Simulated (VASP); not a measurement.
# HoHgBr4 (P-6m2) in VASP: single point with PBE

Aim: the single point of HoHgBr4 with PBE.

All numbers are computed with VASP 6.6.1; they aren't measurements. Logs are shortened: lines on timing, memory, paths and dates and some standing lists are left out, and cuts for length are marked.

## 1. The cell of the first run

It takes space group P-6m2 (No. 187, hexagonal). The conventional cell has a = 6.649 Å, b = 6.649 Å, c = 5.280 Å, α = 90.00°, β = 90.00°, γ = 120.00°. Within 5.0 Å of Ho (site symmetry -6m2) lie 15 Br at 3.84 to 4.25 Å and 3 Hg at 3.84 Å. Within 4.3 Å of Hg (site symmetry -6m2) lie 9 Br at 3.27 to 3.84 Å and 3 Ho at 3.84 Å. Br (site symmetry -6m2) has 6 Br at 3.26 Å and 3 Ho at 3.84 Å and 3 Hg at 3.84 Å within 4.3 Å. Within 4.3 Å of Br (site symmetry mm2) lie 6 Br at 3.26 to 3.33 Å and 2 Hg at 3.27 Å and 4 Ho at 4.25 Å.

The cell was generated, and may not be a known phase.

## 2. Single point, PBE

INCAR reads:

```
SYSTEM = HoHgBr4
PREC = Accurate
ENCUT = 690
EDIFF = 1E-6
ISMEAR = 0
SIGMA = 0.1
LREAL = .FALSE.
LASPH = .TRUE.
NELM = 300
ALGO = All
ISIF = 2
LWAVE = .FALSE.
LCHARG = .FALSE.
GGA = PE
NBANDS = 40
GGA_COMPAT = .FALSE.
LMAXMIX = 6
ISEARCH = 1
KPAR = 4
```

KPOINTS reads:

```
regular mesh
0
G
  3 3 4
  0 0 0
```

POSCAR reads:

```
HoHgBr4
1.0
    6.6494793500      0.0000000000      0.0000000000
   -3.3247396800      5.7586180400      0.0000000000
    0.0000000000      0.0000000000      5.2795929100
Ho Hg Br
1 1 4
Direct
    0.6666666700      0.3333333300      0.0000000000
    0.0000000000      0.0000000000      0.0000000000
    0.3333333300      0.6666666700      0.0000000000
    0.6659176700      0.8329588400      0.5000000000
    0.1670411600      0.8329588400      0.5000000000
    0.1670411600      0.3340823300      0.5000000000
```

Potentials or basis: VASP PAW PBE potentials, release 64 (Ho, Hg, Br).

Run with:

```sh
$ cat potpaw_PBE.64/Ho/POTCAR potpaw_PBE.64/Hg/POTCAR potpaw_PBE.64/Br/POTCAR > POTCAR
$ mpirun -np 4 vasp_std > vasp.out
```

OUTCAR:

```text
SYSTEM = HoHgBr4
   PREC = Accurate
   ENCUT = 690
   EDIFF = 1E-6
   ISMEAR = 0
   LREAL = .FALSE.
   LASPH = .TRUE.
   NELM = 300
   ISIF = 2
   GGA = PE

 ion  position               nearest neighbor table
   1  0.667  0.333  0.000-   2 3.84   2 3.84   2 3.84
   2  0.000  0.000  0.000-   5 3.27   5 3.27   4 3.27   4 3.27   6 3.27   6 3.27   1 3.84   1 3.84
                             1 3.84
   3  0.333  0.667  0.000-
   4  0.666  0.833  0.500-   2 3.27   2 3.27
   5  0.167  0.833  0.500-   2 3.27   2 3.27
   6  0.167  0.334  0.500-   2 3.27   2 3.27

  LATTYP: Found a hexagonal cell.
 ALAT       =     6.6494793500
 C/A-ratio  =     0.7939859096

  Lattice vectors:

 A1 = (   6.6494793500,   0.0000000000,   0.0000000000)
 A2 = (  -3.3247396800,   5.7586180400,   0.0000000000)
 A3 = (   0.0000000000,   0.0000000000,   5.2795929100)

Analysis of symmetry for initial positions (statically):
=====================================================================
 Subroutine PRICEL returns:
 Original cell was already a primitive cell.

 Routine SETGRP: Setting up the symmetry group for a
 hexagonal supercell.

 Subroutine GETGRP returns: Found 12 space group operations
 (whereof 12 operations were pure point group operations)
 out of a pool of 24 trial point group operations.

The static configuration has the point symmetry D_3h.

Analysis of symmetry for dynamics (positions and initial velocities):
=====================================================================
 Subroutine PRICEL returns:
 Original cell was already a primitive cell.

 Routine SETGRP: Setting up the symmetry group for a
 hexagonal supercell.

 Subroutine GETGRP returns: Found 12 space group operations
 (whereof 12 operations were pure point group operations)
 out of a pool of 24 trial point group operations.

The dynamic configuration has the point symmetry D_3h.

 Subroutine INISYM returns: Found 12 space group operations
 (whereof 12 operations are pure point group operations),
 and found     1 'primitive' translations

----------------------------------------------------------------------------------------

                                     Primitive cell

  volume of cell :     202.1652

  direct lattice vectors                    reciprocal lattice vectors
     6.649479350  0.000000000  0.000000000     0.150387714  0.086826387  0.000000000
    -3.324739680  5.758618040  0.000000000     0.000000000  0.173652775  0.000000000
     0.000000000  0.000000000  5.279592910     0.000000000  0.000000000  0.189408543

  length of vectors
     6.649479350  6.649479353  5.279592910     0.173652775  0.173652775  0.189408543

  position of ions in fractional coordinates (direct lattice)
     0.666666670  0.333333330  0.000000000
     0.000000000  0.000000000  0.000000000
     0.333333330  0.666666670  0.000000000
     0.665917670  0.832958840  0.500000000
     0.167041160  0.832958840  0.500000000
     0.167041160  0.334082330  0.500000000

  ion indices of the primitive-cell ions
   primitive index   ion index
                 1           1
                 2           2
                 3           3
                 4           4
                 5           5
                 6           6

----------------------------------------------------------------------------------------

 KPOINTS: regular mesh

Automatic generation of k-mesh.
 Grid dimensions read from file:
 generate k-points for:    3    3    4

 Generating k-lattice:

  Cartesian coordinates                     Fractional coordinates (reciprocal lattice)
     0.050129238  0.028942129  0.000000000     0.333333333  0.000000000  0.000000000
     0.000000000  0.057884258  0.000000000     0.000000000  0.333333333  0.000000000
     0.000000000  0.000000000  0.047352136     0.000000000  0.000000000  0.250000000

  Length of vectors
     0.057884258  0.057884258  0.047352136

  Shift w.r.t. Gamma in fractional coordinates (k-lattice)
     0.000000000  0.000000000  0.000000000

 Subroutine IBZKPT returns following result:
 ===========================================

 Found      9 irreducible k-points:

 Following reciprocal coordinates:
            Coordinates               Weight
  0.000000  0.000000  0.000000      1.000000
  0.333333  0.000000  0.000000      6.000000
  0.333333  0.333333  0.000000      2.000000
  0.000000  0.000000  0.250000      2.000000
  0.333333  0.000000  0.250000     12.000000
  0.333333  0.333333  0.250000      4.000000
  0.000000  0.000000  0.500000      1.000000
  0.333333  0.000000  0.500000      6.000000
  0.333333  0.333333  0.500000      2.000000
   k-points           NKPTS =      9   k-points in BZ     NKDIM =      9   number of bands    NBANDS=     40
   number of dos      NEDOS =    301   number of ions     NIONS =      6
   total plane-waves  NPLWV = 172800
   dimension x,y,z NGX =    60 NGY =   60 NGZ =   48
   dimension x,y,z NGXF=   120 NGYF=  120 NGZF=   96
   ions per type =               1   1   4
   NGX,Y,Z   is equivalent  to a cutoff of  15.00, 15.00, 15.11 a.u.
   NGXF,Y,Z  is equivalent  to a cutoff of  30.00, 30.00, 30.23 a.u.
 SYSTEM =  HoHgBr4
   PREC   = accura    normal or accurate (medium, high low for compatibility)
   ISTART =      0    job   : 0-new  1-cont  2-samecut
   ICHARG =      2    charge: 1-file 2-atom 10-const
   ISPIN  =      1    spin polarized calculation?
   LNONCOLLINEAR =      F non collinear calculations
   LSORBIT =      F    spin-orbit coupling
   LASPH  =      T    aspherical Exc in radial PAW
   ENCUT  =  690.0 eV  50.71 Ry    7.12 a.u.  14.24 14.24 11.31*2*pi/ulx,y,z
   NELM   =    300;   NELMIN=  2; NELMDL= -5     # of ELM steps
   EDIFF  = 0.1E-05   stopping-criterion for ELM
   LREAL  =      F    real-space projection
   EDIFFG = 0.1E-04   stopping-criterion for IOM
   NSW    =      0    number of steps for IOM
   IBRION =     -1    ionic relax: 0-MD 1-quasi-New 2-CG
   NFREE  =      0    steps in history (QN), initial steepest desc. (CG)
   ISIF   =      2    stress and relaxation
   ISYM   =      2    0-nonsym 1-usesym 2-fastsym
   POTIM  = 0.5000    time-step for ionic-motion
   TEBEG  =    0.0;   TEEND  =   0.0 temperature during run
   PSTRESS=    0.0 pullay stress
   NELECT =      61.0000    total number of electrons
   NUPDOWN=      -1.0000    fix difference up-down
   EMIN   =  10.00;   EMAX   =-10.00  energy-range for DOS
   EFERMI =   0.00;   METHOD = LEGACY
   ISMEAR =     0;   SIGMA  =   0.10  broadening in eV -4-tet -1-fermi 0-gaus
   EFERMI_NEDOS =   21; number of points for ismear=-14 and -15
   IALGO  =     58    algorithm
   IMIX   =      4    mixing-type and parameters
     AMIX     =   0.40;   BMIX     =  1.00
     AMIX_MAG =   1.60;   BMIX_MAG =  1.00
  volume/ion in A,a.u.               =      33.69       227.38
  Fermi-wavevector in a.u.,A,eV,Ry     =   1.098035  2.074984 16.404270  1.205680
  Thomas-Fermi vector in A             =   2.234405
   LORBIT       =      0    0 simple, 1 ext, 2 COOP (PROOUT), +10 PAW based schemes
   GGA     = PE    functional components
   LHFCALC =     F    Hartree Fock is set to
   AEXX    =    0.0000 exact exchange contribution
   IVDW    =     0    specifies the selected vdW correction
   LEPSILON=     F    determine dielectric tensor
   LRPA    =     F    only Hartree local field effects (RPA)
 non-spin polarized calculation
 Gauss-broadening in eV      SIGMA  =   0.10
  energy-cutoff  :      690.00
  volume of cell :      202.17
 maximum number of plane-waves:      8357
 NGX is ok and might be reduce to    60

 number of electron      60.9999996 magnetization

 Free energy of the ion-electron system (eV)
  ---------------------------------------------------
  ext. energy  EPLUGINS =         0.00000000
  ---------------------------------------------------
  free energy    TOTEN  =       -11.52731870 eV

  energy without entropy =      -11.20269762  energy(sigma->0) =      -11.36500816

 E-fermi :   1.1499     XC(G=0):  -8.4152

 val. band max:        1.1452917421   @ k =   0.3333   0.0000   0.2500
 cond. band min:       1.1839928755   @ k =   0.0000   0.0000   0.5000
 fundamental gap:      0.0387011333
 Fermi energy:         1.1498640437

 k-point     1 :       0.0000    0.0000    0.0000
  band No.  band energies     occupation
      1     -46.3573      2.00000
      2     -21.8689      2.00000
      3     -21.7847      2.00000
      4     -21.7847      2.00000
      5     -13.6959      2.00000
      6     -12.6007      2.00000
[... 32 lines left out ...]
     39       4.2436      0.00000
     40       5.7847      0.00000

 k-point     2 :       0.3333    0.0000    0.0000
  band No.  band energies     occupation
      1     -46.3573      2.00000
      2     -21.8689      2.00000
      3     -21.7851      2.00000
      4     -21.7848      2.00000
      5     -13.5567      2.00000
      6     -12.9069      2.00000
[... 32 lines left out ...]
     39       4.4716      0.00000
     40       5.8488      0.00000

 k-point     3 :       0.3333    0.3333    0.0000
  band No.  band energies     occupation
      1     -46.3573      2.00000
      2     -21.8689      2.00000
      3     -21.7850      2.00000
      4     -21.7850      2.00000
      5     -13.4417      2.00000
      6     -13.0637      2.00000
[... 32 lines left out ...]
     39       4.2578      0.00000
     40       4.5593      0.00000

 k-point     4 :       0.0000    0.0000    0.2500
  band No.  band energies     occupation
      1     -46.3573      2.00000
      2     -21.8706      2.00000
      3     -21.7846      2.00000
      4     -21.7846      2.00000
      5     -13.5788      2.00000
      6     -12.6298      2.00000
[... 32 lines left out ...]
     39       4.2196      0.00000
     40       5.6062      0.00000
[... 127 lines left out ...]
     39       4.5341      0.00000
     40       3.8301      0.00000

 k-point     8 :       0.3333    0.0000    0.5000
  band No.  band energies     occupation
      1     -46.3572      2.00000
      2     -21.8721      2.00000
      3     -21.7847      2.00000
      4     -21.7845      2.00000
      5     -13.2563      2.00000
      6     -12.8215      2.00000
[... 32 lines left out ...]
     39       4.5858      0.00000
     40       4.9603      0.00000

 k-point     9 :       0.3333    0.3333    0.5000
  band No.  band energies     occupation
      1     -46.3572      2.00000
      2     -21.8721      2.00000
      3     -21.7847      2.00000
      4     -21.7847      2.00000
      5     -13.0389      2.00000
      6     -13.0274      2.00000
[... 32 lines left out ...]
     39       4.8605      0.00000
     40       5.2326      0.00000

------------------------ aborting loop because EDIFF is reached ----------------------------------------

  FORCE on cell =-STRESS in cart. coord.  units (eV):
  Direction    XX          YY          ZZ          XY          YZ          ZX
  --------------------------------------------------------------------------------------
  -------------------------------------------------------------------------------------
  Total       -2.1644478     -2.1644478      0.8422582      0.0000000      0.0000000      0.0000000
  in kB      -17.1534447    -17.1534447      6.6749727      0.0000000      0.0000000      0.0000000
  external PRESSURE =      -9.2106389 kB  Pullay stress =       0.0000000 kB

 VOLUME and BASIS-vectors are now :
 -----------------------------------------------------------------------------
  energy-cutoff  :      690.00
  volume of cell :      202.17
      direct lattice vectors                 reciprocal lattice vectors
     6.649479350  0.000000000  0.000000000     0.150387714  0.086826387  0.000000000
    -3.324739680  5.758618040  0.000000000     0.000000000  0.173652775  0.000000000
     0.000000000  0.000000000  5.279592910     0.000000000  0.000000000  0.189408543

 POSITION                                       TOTAL-FORCE (eV/Angst)
 -----------------------------------------------------------------------------------
      3.32474      1.91954      0.00000         0.000000     -0.000000      0.000000
      0.00000      0.00000      0.00000         0.000000     -0.000000      0.000000
     -0.00000      3.83908      0.00000         0.000000     -0.000000      0.000000
      1.65863      4.79669      2.63980         0.288913      0.166804      0.000000
     -1.65863      4.79669      2.63980        -0.288913      0.166804      0.000000
     -0.00000      1.92385      2.63980         0.000000     -0.333608     -0.000000
 -----------------------------------------------------------------------------------
    total drift:                               -0.000012      0.000007     -0.000000

  FREE ENERGIE OF THE ION-ELECTRON SYSTEM (eV)
  ---------------------------------------------------
  free  energy   TOTEN  =       -11.5273187044 eV

  energy  without entropy=      -11.2027039597  energy(sigma->0) =      -11.36501133
```

Run time: 12 min. Hardware: 4 MPI ranks of Intel Xeon Platinum 8559C (Emerald Rapids), shared host; peak memory 0.61 GiB.

Results:

| Property | Result |
| --- | --- |
| Free energy | -11.5273 eV |
| Pressure | -0.9 GPa |
| Largest force | 0.334 eV/Å |
| Band gap on the k mesh | zero (an odd number of electrons rules out a gap without spin polarisation) |

Forces in eV/Å, atoms in the order of the input:
```
Ho   0.000  0.000  0.000
Hg   0.000  0.000  0.000
Br   0.000  0.000  0.000
Br   0.289  0.167  0.000
Br  -0.289  0.167  0.000
Br   0.000 -0.334  0.000
```

Caveat: the k points lie up to 0.36 Å⁻¹ apart, too coarse for converged energies and pressures of a metal; spin-orbit coupling is left out, which moves the levels of the heavy elements; an odd number of electrons without spin polarisation forces a metal; a magnetic or distorted state may lie lower; the run has no spin polarisation; semilocal functionals describe open f shells poorly, which spoils levels, moments and volumes. Spin polarisation is off, so any magnetic state and its effect on volume and gap are missing.

The gap in the log of VASP goes by the Fermi energy; the results here count the filled bands.